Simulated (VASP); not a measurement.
# AlN (P6_3mc) in VASP: elastic constants with PBEsol

Aim: the elastic constants of AlN with PBEsol.

Program: VASP 6.6.1. These are calculated values, not measurements. Logs are shortened: lines on timing, memory, paths and dates and some standing lists are left out, and cuts for length are marked.

## Step 1: The cell of the first run

The structure is hexagonal, space group P6_3mc (No. 186). The conventional cell has a = 3.066 Å, b = 3.066 Å, c = 4.888 Å, α = 90.00°, β = 90.00°, γ = 120.00°. Al (site symmetry 3m) has 4 N at 1.86 to 1.87 Å within 2.5 Å. Within 2.5 Å of N (site symmetry 3m) lie 4 Al at 1.86 to 1.87 Å.

## Step 2: Elastic constants, PBEsol

Contents of INCAR:

```
SYSTEM = AlN
  PREC = Accurate
  ENCUT = 600
  EDIFF = 1E-8
  ISMEAR = 0
  SIGMA = 0.01
  LREAL = .False.
  LASPH = .True.
  NELM = 80
  ALGO = Normal
  ISIF = 3
  LWAVE = .False.
  LCHARG = .False.
  GGA = PS
  IBRION = 6
  NFREE = 2
  POTIM = 0.015
  NSW = 1
```

Contents of KPOINTS:

```
regular mesh
0
Gamma
  12 12 6
  0 0 0
```

Contents of POSCAR:

```
AlN
1.0
    3.0664859649      0.0000000000      0.0000000000
   -1.5332429824      2.6556547460      0.0000000000
    0.0000000000      0.0000000000      4.8882008670
Al N
2 2
Direct
    0.3333333333      0.6666666667      0.0009207684
    0.6666666667      0.3333333333      0.5009207684
    0.3333333333      0.6666666667      0.3840792316
    0.6666666667      0.3333333333      0.8840792316
```

Potentials or basis: VASP PAW PBE potentials, release 64 (Al, N).

Command:

```console
cat potpaw_PBE.64/Al/POTCAR potpaw_PBE.64/N/POTCAR > POTCAR
mpirun -np 1 vasp_std > vasp.out
```

OUTCAR:

```text
SYSTEM = AlN
   PREC = Accurate
   ENCUT = 600
   EDIFF = 1E-8
   ISMEAR = 0
   LREAL = .False.
   LASPH = .True.
   NELM = 80
   ISIF = 3
   GGA = PS
   IBRION = 6
   NFREE = 2
   POTIM = 0.015
   NSW = 1

 ion  position               nearest neighbor table
   1  0.333  0.667  0.001-   4 1.86   4 1.86   4 1.86   3 1.87   2 3.02   2 3.02   2 3.02   2 3.02
                             2 3.02   2 3.02
   2  0.667  0.333  0.501-   3 1.86   3 1.86   3 1.86   4 1.87   1 3.02   1 3.02   1 3.02   1 3.02
                             1 3.02   1 3.02
   3  0.333  0.667  0.384-   2 1.86   2 1.86   2 1.86   1 1.87
   4  0.667  0.333  0.884-   1 1.86   1 1.86   1 1.86   2 1.87

  LATTYP: Found a hexagonal cell.
 ALAT       =     3.0664859649
 C/A-ratio  =     1.5940724735

  Lattice vectors:

 A1 = (   3.0664859649,   0.0000000000,   0.0000000000)
 A2 = (  -1.5332429824,   2.6556547460,   0.0000000000)
 A3 = (   0.0000000000,   0.0000000000,   4.8882008670)

Analysis of symmetry for initial positions (statically):
=====================================================================
 Subroutine PRICEL returns:
 Original cell was already a primitive cell.

 Routine SETGRP: Setting up the symmetry group for a
 hexagonal supercell.

 Subroutine GETGRP returns: Found 12 space group operations
 (whereof  6 operations were pure point group operations)
 out of a pool of 24 trial point group operations.

The static configuration has the point symmetry C_3v.
 The point group associated with its full space group is C_6v.

Analysis of symmetry for dynamics (positions and initial velocities):
=====================================================================
 Subroutine PRICEL returns:
 Original cell was already a primitive cell.

 Routine SETGRP: Setting up the symmetry group for a
 hexagonal supercell.

 Subroutine GETGRP returns: Found 12 space group operations
 (whereof  6 operations were pure point group operations)
 out of a pool of 24 trial point group operations.

The dynamic configuration has the point symmetry C_3v.
 The point group associated with its full space group is C_6v.

 Subroutine INISYM returns: Found 12 space group operations
 (whereof  6 operations are pure point group operations),
 and found     1 'primitive' translations

----------------------------------------------------------------------------------------

                                     Primitive cell

  volume of cell :      39.8072

  direct lattice vectors                    reciprocal lattice vectors
     3.066485965  0.000000000  0.000000000     0.326106172  0.188277486  0.000000000
    -1.533242982  2.655654746  0.000000000     0.000000000  0.376554973  0.000000000
     0.000000000  0.000000000  4.888200867     0.000000000  0.000000000  0.204574245

  length of vectors
     3.066485965  3.066485965  4.888200867     0.376554973  0.376554973  0.204574245

  position of ions in fractional coordinates (direct lattice)
     0.333333333  0.666666667  0.000920768
     0.666666667  0.333333333  0.500920768
     0.333333333  0.666666667  0.384079232
     0.666666667  0.333333333  0.884079232

  ion indices of the primitive-cell ions
   primitive index   ion index
                 1           1
                 2           2
                 3           3
                 4           4

[... 128 lines left out ...]
  Total        2.7159286      2.7159286      2.7160211      0.0000000      0.0000000     -0.0000000
  in kB      109.3118602    109.3118602    109.3155848      0.0000000      0.0000000     -0.0000000
  external PRESSURE =     109.3131018 kB  Pullay stress =       0.0000000 kB
[... 95 lines left out ...]
  FREE ENERGIE OF THE ION-ELECTRON SYSTEM (eV)
  ---------------------------------------------------
  free  energy   TOTEN  =       -31.1910840224 eV

  energy  without entropy=      -31.1910840224  energy(sigma->0) =      -31.19108402

[... ionic steps 4 to 18 ...]

--------------------------------------- Ionic step       19  -------------------------------------------

 number of electron      15.9999998 magnetization

------------------------ aborting loop because EDIFF is reached ----------------------------------------
[... 71 lines left out ...]
--------------------------------------- Ionic step       21  -------------------------------------------

 number of electron      15.9999997 magnetization

 Free energy of the ion-electron system (eV)
  ---------------------------------------------------
  ext. energy  EPLUGINS =         0.00000000
  ---------------------------------------------------
  free energy    TOTEN  =       -31.24461075 eV

  energy without entropy =      -31.24461075  energy(sigma->0) =      -31.24461075

 E-fermi :   6.6550     XC(G=0): -11.3191

 val. band max:        6.5489566356   @ k =   0.0000   0.0000   0.0000
 cond. band min:      11.0968734607   @ k =   0.0000   0.0000   0.0000
 fundamental gap:      4.5479168251
 Fermi energy:         6.6549529935

 k-point     1 :       0.0000    0.0000    0.0000
  band No.  band energies     occupation
      1      -8.9299      2.00000
      2      -6.5711      2.00000
      3       0.2690      2.00000
      4       5.6252      2.00000
      5       5.6252      2.00000
      6       6.3026      2.00000
      7       6.3026      2.00000
      8       6.5490      2.00000
      9      11.0969      0.00000
     10      13.4826      0.00000
     11      17.4523      0.00000
     12      17.8802      0.00000
[... 331 lines left out ...]
 k-point    24 :       0.3333    0.0000    0.1667
  band No.  band energies     occupation
      1      -7.5069      2.00000
      2      -6.1422      2.00000
      3       1.4058      2.00000
      4       2.4481      2.00000
      5       3.0867      2.00000
      6       4.6745      2.00000
      7       5.7114      2.00000
      8       5.8591      2.00000
      9      12.4455      0.00000
     10      13.2436      0.00000
     11      15.3893      0.00000
     12      16.9429      0.00000

 [... further k-points ...]

------------------------ aborting loop because EDIFF is reached ----------------------------------------

  FORCE on cell =-STRESS in cart. coord.  units (eV):
  Direction    XX          YY          ZZ          XY          YZ          ZX
  --------------------------------------------------------------------------------------
  -------------------------------------------------------------------------------------
  Total        2.6096482      2.6096482      2.9656318      0.0000000      0.0000000     -0.0000000
  in kB      105.0342418    105.0342418    119.3620229      0.0000000      0.0000000     -0.0000000
  external PRESSURE =     109.8101688 kB  Pullay stress =       0.0000000 kB
[... 19 lines left out ...]
  FREE ENERGIE OF THE ION-ELECTRON SYSTEM (eV)
  ---------------------------------------------------
  free  energy   TOTEN  =       -31.2446107454 eV

  energy  without entropy=      -31.2446107454  energy(sigma->0) =      -31.24461075

 INTERNAL STRAIN TENSORS FROM STRAINED CELLS
 ============================================

 INTERNAL STRAIN TENSOR FOR ION    1 for displacements in x,y,z  (eV/Angst):
          X           Y           Z          XY          YZ          ZX
  --------------------------------------------------------------------------------
  x    -0.00000     0.00000     0.00000   -11.67549    -0.00000    -6.83686
  y   -11.71003    11.75242     0.00000     0.00000    -6.83045    -0.00004
  z    -7.19389    -7.20019    16.02081    -0.00035    -0.00500    -0.00032

 INTERNAL STRAIN TENSORS FROM DISPLACED ATOMS
 ============================================

 INTERNAL STRAIN TENSOR FOR ION    1 for displacements in x,y,z  (eV/Angst):
          X           Y           Z          XY          YZ          ZX
  --------------------------------------------------------------------------------
  x    -0.00000     0.00000    -0.00000   -11.69412    -0.00000    -6.83649
  y   -11.69412    11.69412     0.00000     0.00000    -6.83649    -0.00000
  z    -7.17447    -7.17447    15.96923    -0.00000     0.00000     0.00000

 INTERNAL STRAIN TENSOR FOR ION    4 for displacements in x,y,z  (eV/Angst):
          X           Y           Z          XY          YZ          ZX
  --------------------------------------------------------------------------------
  x     0.00000    -0.00000     0.00000    13.31139     0.00000     6.83590
  y    13.31139   -13.31139     0.00000    -0.00000     6.83590     0.00000
  z     7.17664     7.17664   -15.95791     0.00000     0.00000    -0.00000

 Eigenvectors and eigenvalues of the dynamical matrix
 ----------------------------------------------------

   1 f  =   22.687987 THz   142.552824 2PiTHz  756.789771 cm-1    93.829931 meV
             X         Y         Z           dx          dy          dz
     -0.000000  1.770436  0.004501    -0.000000    0.000000    0.068251
      1.533243  0.885218  2.448601    -0.000000    0.000000   -0.068251
     -0.000000  1.770436  1.877456     0.000000   -0.000000   -0.703805
      1.533243  0.885218  4.321557     0.000000   -0.000000    0.703805
[... 71 lines left out ...]
  12 f/i=    0.001492 THz     0.009372 2PiTHz    0.049755 cm-1     0.006169 meV
             X         Y         Z           dx          dy          dz
     -0.000000  1.770436  0.004501     0.290289    0.494854   -0.000000
      1.533243  0.885218  2.448601     0.290289    0.494854   -0.000000
     -0.000000  1.770436  1.877456     0.209143    0.356526   -0.000000
      1.533243  0.885218  4.321557     0.209143    0.356526   -0.000000

--------------------------------------------------------------------------------------------------------

 ELASTIC MODULI CONTR FROM IONIC RELAXATION (kBar)
 Direction    XX          YY          ZZ          XY          YZ          ZX
 --------------------------------------------------------------------------------
 XX       -1058.6123    481.4861    641.9708     -0.0000      0.0000      0.0000
 YY         481.4861  -1058.6123    641.9708     -0.0000     -0.0000     -0.0000
 ZZ         641.9708    641.9708  -1428.2024      0.0000     -0.0000     -0.0000
 XY          -0.0000     -0.0000      0.0000   -770.0492      0.0000      0.0000
 YZ           0.0000     -0.0000     -0.0000      0.0000   -216.2503     -0.0000
 ZX           0.0000     -0.0000     -0.0000      0.0000     -0.0000   -216.2504
 --------------------------------------------------------------------------------

 TOTAL ELASTIC MODULI (kBar)
 Direction    XX          YY          ZZ          XY          YZ          ZX
 --------------------------------------------------------------------------------
 XX        4128.0384   1722.9662   1394.7067      0.0000      0.0000      0.0000
 YY        1722.9662   4128.0384   1394.7067      0.0000     -0.0000     -0.0000
 ZZ        1394.7067   1394.7067   3718.6230      0.0000     -0.0000     -0.0000
 XY           0.0000      0.0000      0.0000   1202.5361      0.0000      0.0000
 YZ           0.0000     -0.0000     -0.0000      0.0000   1138.6232      0.0000
 ZX           0.0000     -0.0000     -0.0000      0.0000      0.0000   1138.6232
 --------------------------------------------------------------------------------
```

Run time: 7.8 min. Hardware: 1 thread of Intel Xeon 6975P-C (Granite Rapids), shared host; peak memory 0.5 GiB.

What came out:

```
Voigt bulk modulus                                      : 244 GPa
Highest phonon frequency at Γ, LO-TO splitting left out : 757 cm⁻¹
```

Phonon frequencies in cm⁻¹ (negative: imaginary):
```
              q point                                frequencies
(0.000, 0.000, 0.000)  0 0 0 235 235 566 651 711 711 716 716 757
```

Elastic tensor in Voigt notation (GPa, in the Cartesian axes of the cell as first typed):
```
424 183 150   0   0   0
183 424 150   0   0   0
150 150 383   0   0   0
  0   0   0 114   0   0
  0   0   0   0 114   0
  0   0   0   0   0 120
```

Clamped-ion elastic tensor (GPa):
```
530 135  86   0   0   0
135 530  86   0   0   0
 86  86 526   0   0   0
  0   0   0 135   0   0
  0   0   0   0 135   0
  0   0   0   0   0 197
```

Note on the elastic constants: the cell is under a pressure of 10.9 GPa, the mean of the first three numbers on the first "in kB" line of OUTCAR. By the convention of its IBRION = 6 tables, VASP leaves the pressure out of the nine constants of the upper-left block (C11, C12, …, C33). The slopes of stress against strain, which give the moduli and decide stability, include it. So 10.9 GPa was added to those nine, and the others, such as C44, are unchanged. That makes C11 424 GPa in place of 413, and the Voigt bulk modulus 244 GPa in place of 233. The table in the OUTCAR excerpt is as VASP printed it.

Caveat: the cell is under stress, which shifts elastic constants; the PAW data sets were made with another functional, which shifts forces and pressure a little.
